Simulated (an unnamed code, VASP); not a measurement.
**Two plane-wave programs on PtSe2**

The input INCAR:

```
SYSTEM = PtSe2
  PREC = Accurate
  ENCUT = 520
  EDIFF = 1E-7
  ISMEAR = 0
  SIGMA = 0.05
  LREAL = .False.
  LASPH = .True.
  NELM = 80
  ALGO = Normal
  ISIF = 2
  LWAVE = .False.
  LCHARG = .False.
  LDIPOL = .True.
  IDIPOL = 3
  DIPOL = 0.5 0.5 0.395
  GGA = PE
  IVDW = 12
  NBANDS = 31
```

KPOINTS

```
regular mesh
0
Gamma
  9 9 1
  0 0 0
```

POSCAR

```
PtSe2
1.0
    3.7070357730      0.0000000000      0.0000000000
   -1.8535178865      3.2103871521      0.0000000000
    0.0000000000      0.0000000000     22.7981619012
Se Pt
4 2
Direct
    0.6666666667      0.3333333333      0.1973843339
    0.3333333333      0.6666666667      0.3135814625
    0.5000000000      1.3333333333      0.4763138799
    0.1666666667      1.6666666667      0.5925110086
    0.0000000000      0.0000000000      0.2554828982
   -0.1666666667      1.0000000000      0.5344124442
```

Input for the unnamed code:

```yaml
crystal:
  lattice:
    - [3.707035773, 0.0, 0.0]
    - [-1.8535178865, 3.2103871521, 0.0]
    - [0.0, 0.0, 22.7981619012]
  atoms:
    - { symbol: Se, position: [0.6666666667, 0.3333333333, 0.1973843339] }
    - { symbol: Pt, position: [0.0, 0.0, 0.2554828982] }
    - { symbol: Se, position: [0.3333333333, 0.6666666667, 0.3135814625] }
    - { symbol: Se, position: [0.5, 1.3333333333, 0.4763138799] }
    - { symbol: Pt, position: [-0.1666666667, 1.0, 0.5344124442] }
    - { symbol: Se, position: [0.1666666667, 1.6666666667, 0.5925110086] }
basis:
  ecutwfc: 420
kpoints:
  mp_grid: { grid: [9, 9, 1] }
hamiltonian:
  xc: pbe
  pseudopotentials: { kind: paw, paw: { folder: soft_1 } }
  dispersion: d3bj
scf:
  occupations: { method: gaussian, width: 0.05 }
output:
  forces: true
  eigenvalues: true
  write_density: true
  write_potential: true
  elf: true
  volumetric_format: npy
efield:
  axis: 3
  dipole_correction: true
  ramp_width: 0.04
```

Alike in both runs: task single point; functional PBE; dispersion D3(BJ); k mesh 9 × 9 × 1; occupations gaussian, width 0.05 eV; no spin polarisation.

|  | VASP | unnamed code |
| --- | --- | --- |
| version | VASP 6.6.1 | unnamed code |
| potentials or method | VASP PAW PBE potentials, release 64 (Se, Pt) | scalar-relativistic, plane waves, PAW |
| plane-wave cutoff (eV) | 520 | 420 |
| valence electrons in the cell | 44 | 100 |

```csv
,VASP,unnamed code,unnamed code less VASP
gap on the k mesh at the Fermi level (eV),1.06,1.07,+0.008
least direct gap on the mesh (eV),1.22,1.23,+0.009
rms of the force components (eV/Å),0.034,0.035,+0.0002
```

VASP's potentials hold 44 valence electrons a cell and the unnamed code's 100, so a difference there can come from the potentials and not from the codes. The unnamed code's warnings: xc potential rough in thin density.

Spin-orbit coupling is off throughout.

Run times:

|  | unnamed code | VASP |
| --- | --- | --- |
| wall time | 44 s | not given |
| run on | 2 threads | 1 core |
| processor | Arm Neoverse V2 | AMD EPYC 9R45 (Zen 5) |
| launch command | `dft run input.yaml --threads 2 --pin off --max-ram 6144MiB --backend cpu --events-out ev --progress --plain --runs-dir out` | `mpirun -np 1 vasp_std > vasp.out` |

Each run was timed once on a shared host, so it is rough. A run may also have computed things that aren't shown. The unnamed code was a development build. These times show the scale of the cost.
